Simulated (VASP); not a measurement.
## GaSb3: single point with PBEsol+D3(BJ)

GaSb3:

```
CELL_PARAMETERS angstrom
0.00000 3.53808 3.58577
3.53808 0.00000 3.58577
3.53808 3.53808 0.00000
ATOMIC_POSITIONS crystal
Ga 0.00000 0.00000 0.00000
Sb 0.26715 0.23285 0.23285
Sb 0.73285 0.76715 0.76715
Sb 0.50000 0.50000 0.50000
```

This cell differs from its parent crystal: atoms displaced along a vibrational mode, the cell strained.

```yaml
Program: VASP 6.6.1
Task: single point
Functional: PBEsol
Dispersion: D3(BJ)
Potentials_or_basis: VASP PAW PBE potentials, release 64 (Ga_d, Sb)
Cutoff: 520 eV
k_mesh: 10 × 10 × 10
Occupations: gaussian, width 0.15 eV
Spin: no spin polarisation
Dipole_correction: no
Further_INCAR_settings: ALGO = Normal; EDIFF = 1e-06; NBANDS = 22
```

* Pressure: 2.9 GPa
* Largest force: 0.644 eV/Å
* Band gap on the k mesh: zero (bands 14 and 15 overlap by 4.26 eV)
* Dispersion energy per atom: -0.507 eV

Forces in eV/Å, atoms in the order of the input:
```
Ga   0.000  0.000  0.000
Sb   0.644  0.000  0.000
Sb  -0.644  0.000  0.000
Sb   0.000  0.000  0.000
```

Stress tensor (GPa, compression positive):
```
 3.40  0.00  0.00
 0.00  3.04 -1.18
 0.00 -1.18  2.21
```

Levels at points of the mesh, in eV from the Fermi level:
| k point | band 10 | band 11 | band 12 | band 13 | band 14 | band 15 | band 16 | band 17 | band 18 | band 19 |
| --- | --- | --- | --- | --- | --- | --- | --- | --- | --- | --- |
| (0.00, 0.00, 0.00) | -3.16 | -2.98 | -2.88 | -2.72 | -2.42 | -2.42 | -1.39 | -0.79 | -0.44 | 3.27 |
| (0.50, 0.00, 0.00) | -4.42 | -3.67 | -3.50 | -2.86 | 0.21 | 0.23 | 2.33 | 2.70 | 2.88 | 3.15 |
| (0.00, 0.00, 0.50) | -4.39 | -3.78 | -3.35 | -2.61 | -0.17 | 0.50 | 2.06 | 2.23 | 2.99 | 3.41 |
| (0.50, 0.50, 0.00) | -5.93 | -5.92 | 1.28 | 1.33 | 1.45 | 1.82 | 1.86 | 2.15 | 2.82 | 4.13 |
| (0.50, 0.00, 0.50) | -5.98 | -5.95 | 1.16 | 1.19 | 1.53 | 1.65 | 1.98 | 1.99 | 2.97 | 4.25 |
| (0.00, 0.50, 0.50) | -6.09 | -5.94 | 1.17 | 1.23 | 1.46 | 1.47 | 1.98 | 2.32 | 2.72 | 4.27 |

It took 3.5 min on 1 thread of Intel(R) Xeon(R) 6975P-C (Granite Rapids), with other jobs on the host, peak memory 0.63 GiB.

Caveat: the cell differs from its parent crystal (atoms displaced along a vibrational mode, the cell strained); the PAW data sets were made with another functional, which shifts forces and pressure a little; spin-orbit coupling is left out, which moves the levels of the heavy elements.
